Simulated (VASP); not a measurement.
# Rh (Fm-3m) in VASP: further runs

Runs on Rh. Level: PBE. Tasks: single point.

Program: VASP 6.6.1. These are calculated values, not measurements. Logs are shortened: lines on timing, memory, paths and dates and some standing lists are left out, and cuts for length are marked.

### 1 The cell of the first run

The structure is cubic, space group Fm-3m (No. 225). Conventional cell: a = 3.779 Å, b = 3.779 Å, c = 3.779 Å, α = 90.00°, β = 90.00°, γ = 90.00°. Within 3.5 Å of Rh (site symmetry m-3m) lie 12 Rh at 2.67 Å.

### 2 Single point, PBE (volume scaled by 0.96)

INCAR reads:

```
PREC = Accurate
ENCUT = 520
EDIFF = 1E-6
ISMEAR = -1
SIGMA = 0.05
LREAL = False
LASPH = True
NELM = 100
ALGO = Normal
ISIF = 2
LWAVE = False
LCHARG = False
GGA = PE
NBANDS = 14
```

KPOINTS reads:

```
Automatic mesh
0
Gamma
  16 16 16
```

POSCAR reads:

```
Rh
1.0
    0.0000000000      1.8894027281      1.8894027281
    1.8894027281      0.0000000000      1.8894027281
    1.8894027281      1.8894027281      0.0000000000
Rh
1
Direct
    0.0000000000      0.0000000000      0.0000000000
```

Potentials or basis: VASP PAW PBE potentials, release 64 (Rh_pv).

Command:

```console
$ cat potpaw_PBE.64/Rh_pv/POTCAR > POTCAR
$ mpirun -np 1 vasp_std > vasp.out
```

OUTCAR:

```text
PREC = Accurate
   ENCUT = 520
   EDIFF = 1E-6
   ISMEAR = -1
   LREAL = False
   LASPH = True
   NELM = 100
   ISIF = 2
   GGA = PE

 ion  position               nearest neighbor table
   1  0.000  0.000  0.000-

  LATTYP: Found a face centered cubic cell.
 ALAT       =     3.7788054562

  Lattice vectors:

 A1 = (   0.0000000000,   1.8894027281,   1.8894027281)
 A2 = (   1.8894027281,   0.0000000000,   1.8894027281)
 A3 = (   1.8894027281,   1.8894027281,   0.0000000000)

Analysis of symmetry for initial positions (statically):
=====================================================================
 Subroutine PRICEL returns:
 Original cell was already a primitive cell.

 Routine SETGRP: Setting up the symmetry group for a
 face centered cubic supercell.

 Subroutine GETGRP returns: Found 48 space group operations
 (whereof 48 operations were pure point group operations)
 out of a pool of 48 trial point group operations.

The static configuration has the point symmetry O_h .

Analysis of symmetry for dynamics (positions and initial velocities):
=====================================================================
 Subroutine PRICEL returns:
 Original cell was already a primitive cell.

 Routine SETGRP: Setting up the symmetry group for a
 face centered cubic supercell.

 Subroutine GETGRP returns: Found 48 space group operations
 (whereof 48 operations were pure point group operations)
 out of a pool of 48 trial point group operations.

The dynamic configuration has the point symmetry O_h .

 Subroutine INISYM returns: Found 48 space group operations
 (whereof 48 operations are pure point group operations),
 and found     1 'primitive' translations

----------------------------------------------------------------------------------------

                                     Primitive cell

  volume of cell :      13.4897

  direct lattice vectors                    reciprocal lattice vectors
     0.000000000  1.889402728  1.889402728    -0.264633893  0.264633893  0.264633893
     1.889402728  0.000000000  1.889402728     0.264633893 -0.264633893  0.264633893
     1.889402728  1.889402728  0.000000000     0.264633893  0.264633893 -0.264633893

  length of vectors
     2.672018963  2.672018963  2.672018963     0.458359349  0.458359349  0.458359349

  position of ions in fractional coordinates (direct lattice)
     0.000000000  0.000000000  0.000000000

  ion indices of the primitive-cell ions
   primitive index   ion index
                 1           1

----------------------------------------------------------------------------------------

 KPOINTS: Automatic mesh

Automatic generation of k-mesh.
 Grid dimensions read from file:
 generate k-points for:   16   16   16

 Generating k-lattice:

  Cartesian coordinates                     Fractional coordinates (reciprocal lattice)
    -0.016539618  0.016539618  0.016539618     0.062500000  0.000000000  0.000000000
     0.016539618 -0.016539618  0.016539618     0.000000000  0.062500000  0.000000000
     0.016539618  0.016539618 -0.016539618     0.000000000  0.000000000  0.062500000

  Length of vectors
     0.028647459  0.028647459  0.028647459

  Shift w.r.t. Gamma in fractional coordinates (k-lattice)
     0.000000000  0.000000000  0.000000000

 Subroutine IBZKPT returns following result:
 ===========================================

 Found    145 irreducible k-points:

 Following reciprocal coordinates:
            Coordinates               Weight
  0.000000  0.000000  0.000000      1.000000
  0.062500  0.000000  0.000000      8.000000
  0.125000  0.000000  0.000000      8.000000
  0.187500  0.000000  0.000000      8.000000
  0.250000  0.000000  0.000000      8.000000
  0.312500  0.000000  0.000000      8.000000
[... 16 lines left out ...]
 -0.125000  0.062500  0.000000     24.000000
 -0.062500  0.062500  0.000000     12.000000
 [... further k-points ...]
   k-points           NKPTS =    145   k-points in BZ     NKDIM =    145   number of bands    NBANDS=     14
   number of dos      NEDOS =    301   number of ions     NIONS =      1
   total plane-waves  NPLWV =   8000
   dimension x,y,z NGX =    20 NGY =   20 NGZ =   20
   dimension x,y,z NGXF=    40 NGYF=   40 NGZF=   40
   ions per type =               1
   NGX,Y,Z   is equivalent  to a cutoff of  12.44, 12.44, 12.44 a.u.
   NGXF,Y,Z  is equivalent  to a cutoff of  24.89, 24.89, 24.89 a.u.
 SYSTEM =  unknown system
   PREC   = accura    normal or accurate (medium, high low for compatibility)
   ISTART =      0    job   : 0-new  1-cont  2-samecut
   ICHARG =      2    charge: 1-file 2-atom 10-const
   ISPIN  =      1    spin polarized calculation?
   LNONCOLLINEAR =      F non collinear calculations
   LSORBIT =      F    spin-orbit coupling
   LASPH  =      T    aspherical Exc in radial PAW
   ENCUT  =  520.0 eV  38.22 Ry    6.18 a.u.   4.97  4.97  4.97*2*pi/ulx,y,z
   NELM   =    100;   NELMIN=  2; NELMDL= -5     # of ELM steps
   EDIFF  = 0.1E-05   stopping-criterion for ELM
   LREAL  =      F    real-space projection
   EDIFFG = 0.1E-04   stopping-criterion for IOM
   NSW    =      0    number of steps for IOM
   IBRION =     -1    ionic relax: 0-MD 1-quasi-New 2-CG
   NFREE  =      0    steps in history (QN), initial steepest desc. (CG)
   ISIF   =      2    stress and relaxation
   ISYM   =      2    0-nonsym 1-usesym 2-fastsym
   POTIM  = 0.5000    time-step for ionic-motion
   TEBEG  =    0.0;   TEEND  =   0.0 temperature during run
   PSTRESS=    0.0 pullay stress
   NELECT =      15.0000    total number of electrons
   NUPDOWN=      -1.0000    fix difference up-down
   EMIN   =  10.00;   EMAX   =-10.00  energy-range for DOS
   EFERMI =   0.00;   METHOD = LEGACY
   ISMEAR =    -1;   SIGMA  =   0.05  broadening in eV -4-tet -1-fermi 0-gaus
   EFERMI_NEDOS =   21; number of points for ismear=-14 and -15
   IALGO  =     38    algorithm
   IMIX   =      4    mixing-type and parameters
     AMIX     =   0.40;   BMIX     =  1.00
     AMIX_MAG =   1.60;   BMIX_MAG =  1.00
  volume/ion in A,a.u.               =      13.49        91.03
  Fermi-wavevector in a.u.,A,eV,Ry     =   1.696045  3.205060 39.138094  2.876569
  Thomas-Fermi vector in A             =   2.776979
   LORBIT       =      0    0 simple, 1 ext, 2 COOP (PROOUT), +10 PAW based schemes
   GGA     = PE    functional components
   LHFCALC =     F    Hartree Fock is set to
   AEXX    =    0.0000 exact exchange contribution
   IVDW    =     0    specifies the selected vdW correction
   LEPSILON=     F    determine dielectric tensor
   LRPA    =     F    only Hartree local field effects (RPA)
 non-spin polarized calculation
  energy-cutoff  :      520.00
  volume of cell :       13.49
 maximum number of plane-waves:       380
   NGX =  9   NGY =  9   NGZ =  9

 number of electron      15.0000006 magnetization

 Free energy of the ion-electron system (eV)
  ---------------------------------------------------
  ext. energy  EPLUGINS =         0.00000000
  ---------------------------------------------------
  free energy    TOTEN  =        -7.24394447 eV

  energy without entropy =       -7.23224950  energy(sigma->0) =       -7.23809699

 E-fermi :  12.2472     XC(G=0): -14.1543

 val. band max:       12.2442934870   @ k =  -0.3750   0.2500   0.0000
 cond. band min:      12.2496274503   @ k =  -0.3750   0.0625   0.0000
 fundamental gap:      0.0053339633
 Fermi energy:        12.2472345952

 k-point     1 :       0.0000    0.0000    0.0000
  band No.  band energies     occupation
      1     -34.1530      2.00000
      2     -34.1530      2.00000
      3     -34.1530      2.00000
      4       4.1569      2.00000
      5       9.0887      2.00000
      6       9.0887      2.00000
      7       9.0887      2.00000
      8      11.2388      2.00000
      9      11.2388      2.00000
     10      28.2372      0.00000
     11      32.7370      0.00000
     12      33.8073      0.00000
     13      33.8073      0.00000
     14      33.8073      0.00000

 k-point     2 :       0.0625    0.0000    0.0000
  band No.  band energies     occupation
      1     -34.1839      2.00000
      2     -34.1572      2.00000
      3     -34.1572      2.00000
      4       4.3173      2.00000
      5       9.0168      2.00000
      6       9.1518      2.00000
      7       9.1518      2.00000
      8      11.2030      2.00000
      9      11.2030      2.00000
     10      28.4738      0.00000
     11      32.7333      0.00000
     12      32.9461      0.00000
     13      34.0450      0.00000
     14      34.0450      0.00000

 k-point     3 :       0.1250    0.0000    0.0000
  band No.  band energies     occupation
      1     -34.2713      2.00000
      2     -34.1689      2.00000
      3     -34.1689      2.00000
      4       4.7703      2.00000
      5       8.8476      2.00000
      6       9.3093      2.00000
      7       9.3093      2.00000
      8      11.1350      2.00000
      9      11.1350      2.00000
     10      29.0864      0.00000
     11      31.2405      0.00000
     12      32.7380      0.00000
     13      34.7294      0.00000
     14      34.7294      0.00000

 k-point     4 :       0.1875    0.0000    0.0000
  band No.  band energies     occupation
      1     -34.4007      2.00000
      2     -34.1865      2.00000
      3     -34.1865      2.00000
      4       5.4059      2.00000
      5       8.7325      2.00000
      6       9.4551      2.00000
      7       9.4551      2.00000
      8      11.1562      2.00000
      9      11.1562      2.00000
     10      29.3425      0.00000
     11      29.8068      0.00000
     12      32.7374      0.00000
     13      35.7696      0.00000
     14      35.7696      0.00000

 k-point     5 :       0.2500    0.0000    0.0000
  band No.  band energies     occupation
      1     -34.5512      2.00000
      2     -34.2072      2.00000
      3     -34.2072      2.00000
      4       5.9606      2.00000
      5       8.9682      2.00000
      6       9.4586      2.00000
      7       9.4586      2.00000
      8      11.4039      2.00000
      9      11.4039      2.00000
     10      27.5007      0.00000
     11      29.8964      0.00000
[... 276 lines left out ...]
 k-point    22 :      -0.1875    0.0625    0.0000
  band No.  band energies     occupation
      1     -34.4559      2.00000
      2     -34.2224      2.00000
      3     -34.1851      2.00000
      4       5.7508      2.00000
      5       8.6040      2.00000
      6       9.5191      2.00000
      7       9.5665      2.00000
      8      10.8742      2.00000
      9      11.5853      2.00000
     10      28.8295      0.00000
     11      30.0489      0.00000
     12      32.7373      0.00000
     13      34.8739      0.00000
     14      37.0432      0.00000

 k-point    23 :      -0.1250    0.0625    0.0000
  band No.  band energies     occupation
      1     -34.3231      2.00000
      2     -34.1983      2.00000
      3     -34.1686      2.00000
      4       5.1030      2.00000
      5       8.6845      2.00000
      6       9.4228      2.00000
      7       9.4545      2.00000
      8      10.8809      2.00000
      9      11.3451      2.00000
     10      29.4934      0.00000
     11      30.6118      0.00000
     12      32.7377      0.00000
     13      34.1926      0.00000
     14      35.7155      0.00000

 k-point    24 :      -0.0625    0.0625    0.0000
  band No.  band energies     occupation
      1     -34.2271      2.00000
      2     -34.1754      2.00000
      3     -34.1588      2.00000
      4       4.5767      2.00000
      5       8.8821      2.00000
      6       9.2384      2.00000
      7       9.2878      2.00000
      8      11.0449      2.00000
      9      11.2642      2.00000
     10      28.8424      0.00000
     11      32.1084      0.00000
     12      32.7395      0.00000
     13      33.8817      0.00000
     14      34.6821      0.00000

 [... further k-points ...]

------------------------ aborting loop because EDIFF is reached ----------------------------------------

  FORCE on cell =-STRESS in cart. coord.  units (eV):
  Direction    XX          YY          ZZ          XY          YZ          ZX
  --------------------------------------------------------------------------------------
  -------------------------------------------------------------------------------------
  Total        0.9833894      0.9833894      0.9833894     -0.0000000     -0.0000000     -0.0000000
  in kB      116.7972136    116.7972136    116.7972136     -0.0000000     -0.0000000     -0.0000000
  external PRESSURE =     116.7972136 kB  Pullay stress =       0.0000000 kB

 VOLUME and BASIS-vectors are now :
 -----------------------------------------------------------------------------
  energy-cutoff  :      520.00
  volume of cell :       13.49
      direct lattice vectors                 reciprocal lattice vectors
     0.000000000  1.889402728  1.889402728    -0.264633893  0.264633893  0.264633893
     1.889402728  0.000000000  1.889402728     0.264633893 -0.264633893  0.264633893
     1.889402728  1.889402728  0.000000000     0.264633893  0.264633893 -0.264633893

 POSITION                                       TOTAL-FORCE (eV/Angst)
 -----------------------------------------------------------------------------------
      0.00000      0.00000      0.00000         0.000000     -0.000000     -0.000000
 -----------------------------------------------------------------------------------
    total drift:                                0.000000     -0.000000      0.000000

  FREE ENERGIE OF THE ION-ELECTRON SYSTEM (eV)
  ---------------------------------------------------
  free  energy   TOTEN  =        -7.2439444742 eV

  energy  without entropy=       -7.2322495027  energy(sigma->0) =       -7.23809699
```

It took 15 s on 1 thread of Intel Xeon Platinum 8259CL at 2.50GHz (Skylake/Cascade Lake), shared host; peak memory 0.14 GiB.

What came out:

| Quantity | Value |
| --- | --- |
| Free energy | -7.2439 eV |
| Pressure | 11.7 GPa |

### 3 Single point, PBE (volume scaled by 0.98)

INCAR reads:

```
PREC = Accurate ; ENCUT = 520
EDIFF = 1E-6 ; ISMEAR = -1
SIGMA = 0.05 ; LREAL = False
LASPH = True ; NELM = 100
ALGO = Normal ; ISIF = 2
LWAVE = False ; LCHARG = False
GGA = PE ; NBANDS = 14
```

KPOINTS reads:

```
regular mesh
0
Gamma
  16 16 16
```

POSCAR reads:

```
Rh
1.0
    0.0000000000      1.9024335035      1.9024335035
    1.9024335035      0.0000000000      1.9024335035
    1.9024335035      1.9024335035      0.0000000000
Rh
1
Direct
    0.0000000000      0.0000000000      0.0000000000
```

Potentials or basis: VASP PAW PBE potentials, release 64 (Rh_pv).

Command:

```console
$ cat potpaw_PBE.64/Rh_pv/POTCAR > POTCAR
$ mpirun -np 1 vasp_std > vasp.out
```

Run time: 15 s. Hardware: 1 thread of Intel Xeon Platinum 8259CL at 2.50GHz (Skylake/Cascade Lake), shared host; peak memory 0.14 GiB.

Results (log left out):

```
Free energy : -7.2591 eV
Pressure    : 5.5 GPa
```

Levels at points of the mesh, in eV from the Fermi level:
```csv
k point,band 4,band 5,band 6,band 7,band 8,band 9,band 10,band 11
"(0.00, 0.00, 0.00)",-7.94,-3.06,-3.06,-3.06,-0.98,-0.98,16.01,20.55
"(0.50, 0.00, 0.00)",-6.09,-3.14,-3.14,0.58,0.58,0.74,8.64,15.51
"(0.50, 0.50, 0.00)",-6.29,-5.92,0.55,0.99,0.99,3.27,12.27,13.32
```

[end of part 1 of 2]
